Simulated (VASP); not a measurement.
# HfZr3S8 (C2/m) in VASP: single point with PBE

Aim: the single point of HfZr3S8 with PBE.

Program: VASP 6.6.1. These are calculated values, not measurements. Logs are shortened: lines on timing, memory, paths and dates and some standing lists are left out, and cuts for length are marked.

**1. The cell of the first run**

It takes space group C2/m (No. 12, monoclinic). Conventional cell: a = 13.539 Å, b = 7.355 Å, c = 6.367 Å, α = 90.00°, β = 90.01°, γ = 90.00°. Within 3.4 Å of Zr (site symmetry 2) lie 6 S at 2.57 to 2.58 Å. Zr (site symmetry 2/m) has 6 S at 2.57 to 2.58 Å within 3.4 Å. Hf (site symmetry 2/m) has 6 S at 2.56 Å within 3.4 Å. S (site symmetry m) has 3 Zr at 2.57 Å within 3.4 Å. Within 3.4 Å of S (site symmetry 1) lie 1 Hf at 2.56 Å and 2 Zr at 2.58 Å. Within 3.4 Å of S (site symmetry m) lie 1 Hf at 2.56 Å and 2 Zr at 2.57 Å.

**2. Single point, PBE**

File INCAR:

```
ALGO = Normal ; EDIFF = 1E-6
ENCUT = 520 ; GGA = PE
ISIF = 2 ; ISMEAR = 0
LASPH = True ; LCHARG = False
LREAL = False ; LWAVE = False
NBANDS = 59 ; NELM = 60
PREC = Accurate ; SIGMA = 0.02
```

File KPOINTS:

```
k-points
0
Gamma
  4 4 4
```

File POSCAR:

```
HfZr3S8
1.0
    6.7693397356     -3.6775713881      0.0004030644
    6.7693397356      3.6775713881      0.0004030644
    0.0002867230      0.0000000000      6.3674152285
Zr Hf S
3 1 8
Direct
    0.7503725577      0.2496274423      0.0000000000
    0.2496274423      0.7503725577      0.0000000000
    0.5000000000      0.5000000000      0.5000000000
    0.0000000000      0.0000000000      0.5000000000
    0.3929129323      0.3929129323      0.1663103035
    0.6448958081      0.1413299013      0.6655240798
    0.8930885297      0.8930885297      0.1693087428
    0.1413299013      0.6448958081      0.6655240798
    0.1069114703      0.1069114703      0.8306912572
    0.3551041919      0.8586700987      0.3344759202
    0.6070870677      0.6070870677      0.8336896965
    0.8586700987      0.3551041919      0.3344759202
```

Potentials or basis: VASP PAW PBE potentials, release 64 (Zr_sv, Hf_pv, S).

Command:

```sh
> cat potpaw_PBE.64/Zr_sv/POTCAR potpaw_PBE.64/Hf_pv/POTCAR potpaw_PBE.64/S/POTCAR > POTCAR
> mpirun -np 1 vasp_std > vasp.out
```

OUTCAR:

```text
EDIFF = 1E-6
   ENCUT = 520
   GGA = PE
   ISIF = 2
   ISMEAR = 0
   LASPH = True
   LREAL = False
   NELM = 60
   PREC = Accurate

 ion  position               nearest neighbor table
   1  0.750  0.250  0.000-   5 2.57  11 2.57   9 2.57   7 2.57   6 2.58  12 2.58   2 3.67   4 3.68
                             4 3.68   3 3.68   3 3.68   2 3.68
   2  0.250  0.750  0.000-   5 2.57  11 2.57   9 2.57   7 2.57  10 2.58   8 2.58   1 3.67   4 3.68
                             4 3.68   3 3.68   3 3.68   1 3.68
   3  0.500  0.500  0.500-   5 2.57  11 2.57   8 2.58  10 2.58   6 2.58  12 2.58   4 3.68   4 3.68
                             1 3.68   2 3.68   1 3.68   2 3.68
   4  0.000  0.000  0.500-   7 2.56   9 2.56   8 2.56   6 2.56  10 2.56  12 2.56   1 3.68   2 3.68
                             1 3.68   2 3.68   3 3.68   3 3.68
   5  0.393  0.393  0.166-   1 2.57   2 2.57   3 2.57
   6  0.645  0.141  0.666-   4 2.56   1 2.58   3 2.58
   7  0.893  0.893  0.169-   4 2.56   2 2.57   1 2.57
   8  0.141  0.645  0.666-   4 2.56   2 2.58   3 2.58
   9  0.107  0.107  0.831-   4 2.56   2 2.57   1 2.57
  10  0.355  0.859  0.334-   4 2.56   2 2.58   3 2.58
  11  0.607  0.607  0.834-   1 2.57   2 2.57   3 2.57
  12  0.859  0.355  0.334-   4 2.56   1 2.58   3 2.58

  LATTYP: Found a base centered monoclinic cell.
 ALAT       =    13.5386794952
 B/A-ratio  =     0.5432688453
 C/A-ratio  =     0.4703128719
 COS(beta)  =    -0.0001045724

  Lattice vectors:

 A1 = (  -6.7693397356,   3.6775713881,  -0.0004030644)
 A2 = (  -6.7693397356,  -3.6775713881,  -0.0004030644)
 A3 = (   0.0002867230,   0.0000000000,   6.3674152285)

Analysis of symmetry for initial positions (statically):
=====================================================================
 Subroutine PRICEL returns:
 Original cell was already a primitive cell.

 Routine SETGRP: Setting up the symmetry group for a
 base centered monoclinic supercell.

 Subroutine GETGRP returns: Found  4 space group operations
 (whereof  4 operations were pure point group operations)
 out of a pool of  4 trial point group operations.

The static configuration has the point symmetry C_2h.

Analysis of symmetry for dynamics (positions and initial velocities):
=====================================================================
 Subroutine PRICEL returns:
 Original cell was already a primitive cell.

 Routine SETGRP: Setting up the symmetry group for a
 base centered monoclinic supercell.

 Subroutine GETGRP returns: Found  4 space group operations
 (whereof  4 operations were pure point group operations)
 out of a pool of  4 trial point group operations.

The dynamic configuration has the point symmetry C_2h.

 Subroutine INISYM returns: Found  4 space group operations
 (whereof  4 operations are pure point group operations),
 and found     1 'primitive' translations

----------------------------------------------------------------------------------------

                                     Primitive cell

  volume of cell :     317.0302

  direct lattice vectors                    reciprocal lattice vectors
     6.769339736 -3.677571388  0.000403064     0.073862448 -0.135959291 -0.000003326
     6.769339736  3.677571388  0.000403064     0.073862448  0.135959291 -0.000003326
     0.000286723  0.000000000  6.367415228    -0.000009351  0.000000000  0.157049598

  length of vectors
     7.703797241  7.703797241  6.367415235     0.154727470  0.154727470  0.157049598

  position of ions in fractional coordinates (direct lattice)
     0.750372558  0.249627442  0.000000000
     0.249627442  0.750372558  0.000000000
     0.500000000  0.500000000  0.500000000
     0.000000000  0.000000000  0.500000000
     0.392912932  0.392912932  0.166310303
     0.644895808  0.141329901  0.665524080
     0.893088530  0.893088530  0.169308743
     0.141329901  0.644895808  0.665524080
     0.106911470  0.106911470  0.830691257
     0.355104192  0.858670099  0.334475920
     0.607087068  0.607087068  0.833689697
     0.858670099  0.355104192  0.334475920

  ion indices of the primitive-cell ions
   primitive index   ion index
                 1           1
                 2           2
                 3           3
                 4           4
                 5           5
                 6           6
                 7           7
                 8           8
                 9           9
                10          10
                11          11
                12          12

----------------------------------------------------------------------------------------

 KPOINTS: k-points

Automatic generation of k-mesh.
 Grid dimensions read from file:
 generate k-points for:    4    4    4

 Generating k-lattice:

  Cartesian coordinates                     Fractional coordinates (reciprocal lattice)
     0.018465612 -0.033989823 -0.000000832     0.250000000  0.000000000  0.000000000
     0.018465612  0.033989823 -0.000000832     0.000000000  0.250000000  0.000000000
    -0.000002338  0.000000000  0.039262400     0.000000000  0.000000000  0.250000000

  Length of vectors
     0.038681868  0.038681868  0.039262400

  Shift w.r.t. Gamma in fractional coordinates (k-lattice)
     0.000000000  0.000000000  0.000000000

 Subroutine IBZKPT returns following result:
 ===========================================

 Found     24 irreducible k-points:

 Following reciprocal coordinates:
            Coordinates               Weight
  0.000000  0.000000  0.000000      1.000000
  0.250000  0.000000  0.000000      4.000000
  0.500000  0.000000  0.000000      2.000000
  0.250000  0.250000  0.000000      2.000000
  0.500000  0.250000  0.000000      4.000000
 -0.250000  0.250000  0.000000      2.000000
[... 16 lines left out ...]
 -0.250000  0.250000  0.500000      2.000000
  0.500000  0.500000  0.500000      1.000000
   k-points           NKPTS =     24   k-points in BZ     NKDIM =     24   number of bands    NBANDS=     59
   number of dos      NEDOS =    301   number of ions     NIONS =     12
   total plane-waves  NPLWV = 172800
   dimension x,y,z NGX =    60 NGY =   60 NGZ =   48
   dimension x,y,z NGXF=   120 NGYF=  120 NGZF=   96
   ions per type =               3   1   8
   NGX,Y,Z   is equivalent  to a cutoff of  12.95, 12.95, 12.53 a.u.
   NGXF,Y,Z  is equivalent  to a cutoff of  25.90, 25.90, 25.06 a.u.
 SYSTEM =  unknown system
   PREC   = accura    normal or accurate (medium, high low for compatibility)
   ISTART =      0    job   : 0-new  1-cont  2-samecut
   ICHARG =      2    charge: 1-file 2-atom 10-const
   ISPIN  =      1    spin polarized calculation?
   LNONCOLLINEAR =      F non collinear calculations
   LSORBIT =      F    spin-orbit coupling
   LASPH  =      T    aspherical Exc in radial PAW
   ENCUT  =  520.0 eV  38.22 Ry    6.18 a.u.  14.32 14.32 11.84*2*pi/ulx,y,z
   NELM   =     60;   NELMIN=  2; NELMDL= -5     # of ELM steps
   EDIFF  = 0.1E-05   stopping-criterion for ELM
   LREAL  =      F    real-space projection
   EDIFFG = 0.1E-04   stopping-criterion for IOM
   NSW    =      0    number of steps for IOM
   IBRION =     -1    ionic relax: 0-MD 1-quasi-New 2-CG
   NFREE  =      0    steps in history (QN), initial steepest desc. (CG)
   ISIF   =      2    stress and relaxation
   ISYM   =      2    0-nonsym 1-usesym 2-fastsym
   POTIM  = 0.5000    time-step for ionic-motion
   TEBEG  =    0.0;   TEEND  =   0.0 temperature during run
   PSTRESS=    0.0 pullay stress
   NELECT =      94.0000    total number of electrons
   NUPDOWN=      -1.0000    fix difference up-down
   EMIN   =  10.00;   EMAX   =-10.00  energy-range for DOS
   EFERMI =   0.00;   METHOD = LEGACY
   ISMEAR =     0;   SIGMA  =   0.02  broadening in eV -4-tet -1-fermi 0-gaus
   EFERMI_NEDOS =   21; number of points for ismear=-14 and -15
   IALGO  =     38    algorithm
   IMIX   =      4    mixing-type and parameters
     AMIX     =   0.40;   BMIX     =  1.00
     AMIX_MAG =   1.60;   BMIX_MAG =  1.00
  volume/ion in A,a.u.               =      26.42       178.29
  Fermi-wavevector in a.u.,A,eV,Ry     =   1.091651  2.062922 16.214096  1.191702
  Thomas-Fermi vector in A             =   2.227901
   LORBIT       =      0    0 simple, 1 ext, 2 COOP (PROOUT), +10 PAW based schemes
   GGA     = PE    functional components
   LHFCALC =     F    Hartree Fock is set to
   AEXX    =    0.0000 exact exchange contribution
   IVDW    =     0    specifies the selected vdW correction
   LEPSILON=     F    determine dielectric tensor
   LRPA    =     F    only Hartree local field effects (RPA)
 non-spin polarized calculation
 Gauss-broadening in eV      SIGMA  =   0.02
  energy-cutoff  :      520.00
  volume of cell :      317.03
 maximum number of plane-waves:      8556
 NGX is ok and might be reduce to    60

 number of electron      94.0000002 magnetization

 Free energy of the ion-electron system (eV)
  ---------------------------------------------------
  ext. energy  EPLUGINS =         0.00000000
  ---------------------------------------------------
  free energy    TOTEN  =       -87.25339833 eV

  energy without entropy =      -87.25339833  energy(sigma->0) =      -87.25339833

 E-fermi :   2.8501     XC(G=0):  -8.6493

 val. band max:        2.6434181824   @ k =   0.0000   0.0000   0.0000
 cond. band min:       3.7754903009   @ k =   0.0000   0.0000   0.5000
 fundamental gap:      1.1320721185
 Fermi energy:         2.8500619978

 k-point     1 :       0.0000    0.0000    0.0000
  band No.  band energies     occupation
      1     -46.2733      2.00000
      2     -46.2601      2.00000
      3     -46.2561      2.00000
      4     -27.9540      2.00000
      5     -27.9518      2.00000
      6     -27.9517      2.00000
[... 1477 lines left out ...]
     58       6.4726      0.00000
     59       6.5432      0.00000

------------------------ aborting loop because EDIFF is reached ----------------------------------------

  FORCE on cell =-STRESS in cart. coord.  units (eV):
  Direction    XX          YY          ZZ          XY          YZ          ZX
  --------------------------------------------------------------------------------------
  -------------------------------------------------------------------------------------
  Total       -0.2017931     -0.3171700     -0.3221398      0.0000000      0.0000000      0.0009796
  in kB       -1.0198033     -1.6028842     -1.6279998      0.0000000      0.0000000      0.0049508
  external PRESSURE =      -1.4168958 kB  Pullay stress =       0.0000000 kB

 VOLUME and BASIS-vectors are now :
 -----------------------------------------------------------------------------
  energy-cutoff  :      520.00
  volume of cell :      317.03
      direct lattice vectors                 reciprocal lattice vectors
     6.769339736 -3.677571388  0.000403064     0.073862448 -0.135959291 -0.000003326
     6.769339736  3.677571388  0.000403064     0.073862448  0.135959291 -0.000003326
     0.000286723  0.000000000  6.367415228    -0.000009351  0.000000000  0.157049598

 POSITION                                       TOTAL-FORCE (eV/Angst)
 -----------------------------------------------------------------------------------
      6.76934     -1.84153      0.00040        -0.000000      0.002621      0.000000
      6.76934      1.84153      0.00040        -0.000000     -0.002621     -0.000000
      6.76948      0.00000      3.18411        -0.000000     -0.000000      0.000000
      0.00014      0.00000      3.18371        -0.000000     -0.000000      0.000000
      5.31957      0.00000      1.05928        -0.006346     -0.000000      0.000415
      5.32242     -1.85190      4.23799         0.017411     -0.027226     -0.016226
     12.09129      0.00000      1.07878         0.017851     -0.000000      0.031732
      5.32242      1.85190      4.23799         0.017411      0.027226     -0.016226
      1.44768      0.00000      5.28944        -0.017851     -0.000000     -0.031732
      8.21655      1.85190      2.13024        -0.017411      0.027226      0.016226
      8.21940      0.00000      5.30894         0.006346     -0.000000     -0.000415
      8.21655     -1.85190      2.13024        -0.017411     -0.027226      0.016226
 -----------------------------------------------------------------------------------
    total drift:                                0.000000     -0.000000     -0.000000

  FREE ENERGIE OF THE ION-ELECTRON SYSTEM (eV)
  ---------------------------------------------------
  free  energy   TOTEN  =       -87.2533983328 eV

  energy  without entropy=      -87.2533983328  energy(sigma->0) =      -87.25339833
```

Run time: 10 min. Hardware: 1 thread of Intel Xeon 8481C, shared host; peak memory 0.67 GiB.

Results:

| Item | Value |
| --- | --- |
| Free energy | -87.2534 eV |
| Pressure | -0.1 GPa |
| Largest force | 0.036 eV/Å |
| Band gap on the k mesh | 1.13 eV (least direct gap 1.17 eV) |

Forces on the atoms (eV/Å):
```
Zr   0.000  0.003  0.000
Zr   0.000 -0.003  0.000
Zr   0.000  0.000  0.000
Hf   0.000  0.000  0.000
S   -0.006  0.000  0.000
S    0.017 -0.027 -0.016
S    0.018  0.000  0.032
S    0.017  0.027 -0.016
S   -0.018  0.000 -0.032
S   -0.017  0.027  0.016
S    0.006  0.000  0.000
S   -0.017 -0.027  0.016
```

Caveat: spin-orbit coupling is left out, which moves the levels of the heavy elements.
